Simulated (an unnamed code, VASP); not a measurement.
**One calculation of SiC, two programs**

The input POSCAR:

```
SiC
1.0
    3.0949980731      0.0000000000      0.0000000000
   -1.5474990366      2.6803469560      0.0000000000
    0.0000000000      0.0000000000     15.1864399632
Si C
6 6
Direct
    0.0000000000      0.0000000000      0.1250399221
    0.0000000000      0.0000000000      0.6250399221
    0.3333333333      0.6666666667      0.2918177992
    0.6666666667      0.3333333333      0.7918177992
    0.3333333333      0.6666666667      0.9583095063
    0.6666666667      0.3333333333      0.4583095063
    0.0000000000      0.0000000000     -0.0003123163
    0.0000000000      0.0000000000      0.4996876837
    0.3333333333      0.6666666667      0.1668296831
    0.6666666667      0.3333333333      0.6668296831
    0.3333333333      0.6666666667      0.8333154055
    0.6666666667      0.3333333333      0.3333154055
```

The input INCAR.step1:

```
SYSTEM = SiC
ALGO     = Normal         ! electronic algorithm
EDIFF    = 1E-4           ! SCF threshold, eV
ENCUT    = 600            ! plane-wave cutoff, eV
GGA      = PE             ! functional
ISMEAR   = 0              ! smearing method
LASPH    = .TRUE.         ! aspherical terms in the spheres
LCHARG   = .FALSE.        ! write CHGCAR
LREAL    = .FALSE.        ! projectors in reciprocal space
LWAVE    = .TRUE.         ! write WAVECAR
NELM     = 100            ! most SCF steps
PREC     = Accurate       ! precision mode
SIGMA    = 0.02           ! smearing width, eV
```

Contents of INCAR.step2:

```
SYSTEM = SiC
ALGO     = Normal         ! electronic algorithm
EDIFF    = 1E-6           ! SCF threshold, eV
EDIFFG   = -0.005         ! ionic threshold
ENCUT    = 600            ! plane-wave cutoff, eV
IBRION   = 2              ! ionic algorithm
ISIF     = 3              ! what is computed and relaxed
ISMEAR   = 0              ! smearing method
ISTART   = 1            
LASPH    = .TRUE.         ! aspherical terms in the spheres
LCHARG   = .FALSE.        ! write CHGCAR
LMIXTAU  = .TRUE.       
LREAL    = .FALSE.        ! projectors in reciprocal space
LWAVE    = .FALSE.        ! write WAVECAR
METAGGA  = R2SCAN         ! meta-GGA
NELM     = 100            ! most SCF steps
NSW      = 70             ! ionic steps
PREC     = Accurate       ! precision mode
SIGMA    = 0.02           ! smearing width, eV
```

The input KPOINTS:

```
k-points
0
G
  12 12 2
  0 0 0
```

Input for the unnamed code:

```yaml
crystal:
  lattice:
    - [3.0949980731, 0.0, 0.0]
    - [-1.5474990366, 2.680346956, 0.0]
    - [0.0, 0.0, 15.1864399632]
  atoms:
    - { symbol: Si, position: [0.0, 0.0, 0.1250399221] }
    - { symbol: Si, position: [0.0, 0.0, 0.6250399221] }
    - { symbol: Si, position: [0.3333333333, 0.6666666667, 0.2918177992] }
    - { symbol: Si, position: [0.6666666667, 0.3333333333, 0.7918177992] }
    - { symbol: Si, position: [0.3333333333, 0.6666666667, 0.9583095063] }
    - { symbol: Si, position: [0.6666666667, 0.3333333333, 0.4583095063] }
    - { symbol: C, position: [0.0, 0.0, -0.0003123163] }
    - { symbol: C, position: [0.0, 0.0, 0.4996876837] }
    - { symbol: C, position: [0.3333333333, 0.6666666667, 0.1668296831] }
    - { symbol: C, position: [0.6666666667, 0.3333333333, 0.6668296831] }
    - { symbol: C, position: [0.3333333333, 0.6666666667, 0.8333154055] }
    - { symbol: C, position: [0.6666666667, 0.3333333333, 0.3333154055] }
basis:
  ecutwfc: 500
kpoints:
  mp_grid: { grid: [12, 12, 2] }
hamiltonian:
  xc: r2scan
scf:
  occupations: { method: gaussian, width: 0.02 }
output:
  forces: true
  stress: true
  eigenvalues: true
relax:
  adjacent_minimum: "off"
  f_tol: 0.005
  max_steps: 50
  cell: { stress_tol: 0.05 }
```

Alike in both runs: task relaxation of cell and atoms; functional r2SCAN; k mesh 12 × 12 × 2; occupations gaussian, width 0.02 eV; no spin polarisation.

```csv
,VASP,unnamed code
version,VASP 6.6.1,unnamed code
potentials or method,"VASP PAW PBE potentials, release 64 (Si, C)","scalar-relativistic, plane waves, PAW"
plane-wave cutoff (eV),600,500
valence electrons in the cell,48,48
```

```tsv
	VASP	unnamed code	unnamed code less VASP
gap on the k mesh at the Fermi level, each at its own relaxed structure (eV)	2.40	2.39	-0.012
relaxed volume (Å³/atom)	10.32	10.33	+0.016
relaxed length of the cell vector where the two differ most in proportion (Å)	15.099	15.108	+0.0095
```

VASP's potentials were made for PBE, not for r2SCAN.

How long it took:

|  | unnamed code | VASP |
| --- | --- | --- |
| wall time | 24 s | not given |
| run on | 4 threads | 1 core |
| processor | Intel Xeon 6975P-C (Granite Rapids) | virtual AMD Turin |
| launch command | `dft run input.yaml --threads 4 --pin off --max-ram 10240MiB --backend cpu --events-out ev --progress --plain --runs-dir out` | `mpirun -np 1 vasp_std > vasp.out` |

Each run was timed once on a shared host, so it is rough. The unnamed code's time covers its whole relaxation, of 5 steps. The unnamed code was a development build.
